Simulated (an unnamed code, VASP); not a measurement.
## SiGe in VASP and in the unnamed code

The input INCAR:

```
  ALGO = Normal
  EDIFF = 1E-6
  EDIFFG = -0.008
  ENCUT = 520
  GGA = PS
  IBRION = 2
  ISIF = 2
  ISMEAR = 0
  KPAR = 4
  LASPH = True
  LCHARG = False
  LREAL = False
  LWAVE = False
  NELM = 100
  NSW = 60
  PREC = Accurate
  SIGMA = 0.02
```

KPOINTS

```
k-points
0
Gamma
  12 12 6
```

The input POSCAR:

```
SiGe
1.0
    3.9396028761      0.0000000000      0.0000000000
   -1.9698014381      3.4117961715      0.0000000000
    0.0000000000      0.0000000000      6.5078267028
Si Ge
2 2
Direct
    0.6666666667      0.3333333333      0.8745463427
    0.3333333333      0.6666666667      0.3745463427
    0.6666666667      0.3333333333      0.5004526573
    0.3333333333      0.6666666667      0.0004526573
```

Input for the unnamed code:

```yaml
crystal:
  lattice:
    - [3.9396028761, 0.0, 0.0]
    - [-1.9698014381, 3.4117961715, 0.0]
    - [0.0, 0.0, 6.5078267028]
  atoms:
    - { symbol: Si, position: [0.6666666667, 0.3333333333, 0.8745463427] }
    - { symbol: Si, position: [0.3333333333, 0.6666666667, 0.3745463427] }
    - { symbol: Ge, position: [0.6666666667, 0.3333333333, 0.5004526573] }
    - { symbol: Ge, position: [0.3333333333, 0.6666666667, 0.0004526573] }
basis:
  ecutwfc: 420
kpoints:
  mp_grid: { grid: [12, 12, 6] }
hamiltonian:
  xc: pbesol
scf:
  occupations: { method: gaussian, width: 0.02 }
output:
  forces: true
  stress: true
  eigenvalues: true
relax:
  adjacent_minimum: "off"
  f_tol: 0.008
  max_steps: 40
```

Change from the starting cell: equal strain along all axes, cell held, atoms relaxed: +1.0 %.

Alike in both runs: task relaxation of the atoms; functional PBEsol; k mesh 12 × 12 × 6; occupations gaussian, width 0.02 eV; no spin polarisation.

|  | VASP | unnamed code |
| --- | --- | --- |
| version | VASP 6.6.1 | unnamed code |
| potentials or method | VASP PAW PBE potentials, release 64 (Si, Ge_d), cutoff 520 eV | scalar-relativistic, plane waves, PAW |
| valence electrons in the cell | 36 | 36 |

|  | VASP | unnamed code | unnamed code less VASP |
| --- | --- | --- | --- |
| gap on the k mesh at the Fermi level, each at its own relaxed structure (eV) | 0.33 | 0.32 | -0.005 |

VASP's potentials were made for PBE, not for PBEsol. The unnamed code's warnings: stress scf threshold loose.

Run times:

|  | VASP | unnamed code |
| --- | --- | --- |
| wall time | not given | 22 s |
| run on | 4 cores (one MPI rank each) | 1 thread |
| processor | virtual AMD Turin | Arm Neoverse V2 |
| launch command | `mpirun -np 4 vasp_std > vasp.out` | `dft run input.yaml --threads 1 --pin off --max-ram 2560MiB --backend cpu --events-out ev --progress --plain --runs-dir out` |

Each time is that of a single run on a host shared with other jobs, which can slow it. The unnamed code's time covers its whole relaxation, of 2 steps. The unnamed code was a development build. These times show the scale of the cost.
